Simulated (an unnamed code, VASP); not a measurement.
One calculation of Ga18HN18, two programs

```
Ga N H
1.0
     9.56700    0.00000    0.00000
     0.00000   10.37000    0.00000
     0.00000    0.00000   21.94410
Ga N H
36 36 2
Direct
  0.16667 0.00000 0.11393
  0.00000 0.25000 0.15588
  0.99979 0.00562 0.24148
  0.16644 0.25799 0.28097
  0.16313 0.00297 0.36798
  0.00033 0.27144 0.39697
  0.16667 0.50000 0.11393
  0.00000 0.75000 0.15588
  0.99989 0.50719 0.24143
  0.16904 0.75528 0.28302
  0.16609 0.50735 0.37080
  0.00160 0.76980 0.39706
  0.50000 0.00000 0.11393
  0.33333 0.25000 0.15588
  0.33333 0.00671 0.24073
  0.50023 0.25798 0.28097
  0.50356 0.00297 0.36799
  0.33334 0.27314 0.39555
  0.50000 0.50000 0.11393
  0.33333 0.75000 0.15588
  0.33333 0.50664 0.24140
  0.49763 0.75530 0.28301
  0.50056 0.50734 0.37079
  0.33335 0.75095 0.41655
  0.83333 0.00000 0.11393
  0.66667 0.25000 0.15588
  0.66688 0.00562 0.24148
  0.83334 0.25715 0.28124
  0.83333 0.00386 0.37174
  0.66634 0.27151 0.39697
  0.83333 0.50000 0.11393
  0.66667 0.75000 0.15588
  0.66678 0.50719 0.24144
  0.83333 0.75660 0.28132
  0.83335 0.50453 0.37105
  0.66509 0.76974 0.39706
  0.16667 0.18850 0.11393
  0.00000 0.43850 0.15588
  0.00007 0.19284 0.24274
  0.16646 0.44508 0.28199
  0.16704 0.19076 0.36859
  0.00032 0.44539 0.40810
  0.16667 0.68850 0.11393
  0.00000 0.93850 0.15588
  0.00085 0.69423 0.24291
  0.16793 0.94395 0.28197
  0.16965 0.69486 0.36872
  0.00096 0.94483 0.40869
  0.50000 0.18850 0.11393
  0.33333 0.43850 0.15588
  0.33333 0.19359 0.24270
  0.50021 0.44507 0.28198
  0.49965 0.19078 0.36860
  0.33334 0.44617 0.40708
  0.50000 0.68850 0.11393
  0.33333 0.93850 0.15588
  0.33333 0.69333 0.24220
  0.49875 0.94397 0.28197
  0.49702 0.69485 0.36871
  0.33335 0.94193 0.40692
  0.83333 0.18850 0.11393
  0.66667 0.43850 0.15588
  0.66660 0.19284 0.24274
  0.83333 0.44466 0.28204
  0.83332 0.19169 0.36878
  0.66636 0.44547 0.40811
  0.83333 0.68850 0.11393
  0.66667 0.93850 0.15588
  0.66582 0.69423 0.24291
  0.83333 0.94451 0.28261
  0.83336 0.69226 0.36886
  0.66572 0.94476 0.40868
  0.33329 0.71368 0.48542
  0.33334 0.97676 0.45063
```

Alike in both runs: task single point; functional PBEsol; k mesh 1 × 1 × 1; occupations gaussian, width 0.03 eV; no spin polarisation.

|  | VASP | unnamed code |
| --- | --- | --- |
| version | VASP 6.6.1 | unnamed code |
| potentials or method | VASP PAW PBE potentials, release 64 (Ga_d, N, H) | scalar-relativistic, plane waves, PAW |
| plane-wave cutoff (eV) | 520 | 420 |
| valence electrons in the cell | 650 | 650 |

```tsv
	VASP	unnamed code	unnamed code less VASP
rms of the force components (eV/Å)	0.553	0.550	-0.0030
```

VASP's potentials were made for PBE, not for PBEsol. With one functional, cell and mesh, what is left measures potentials, basis and numerics.

Time and hardware:

|  | VASP | unnamed code |
| --- | --- | --- |
| wall time | not given | 3.5 s |
| run on | 1 core | 4 threads |
| processor | Intel Xeon 8259CL | AMD EPYC 7R13 (Zen 3) |
| GPUs | none | 1 NVIDIA H100 GPU |
| launch command | `mpirun -np 1 vasp_gam > vasp.out` | not recorded |

Each run was timed once on a shared host, so it is rough. A time includes anything else that the run computed. The unnamed code was a development build.
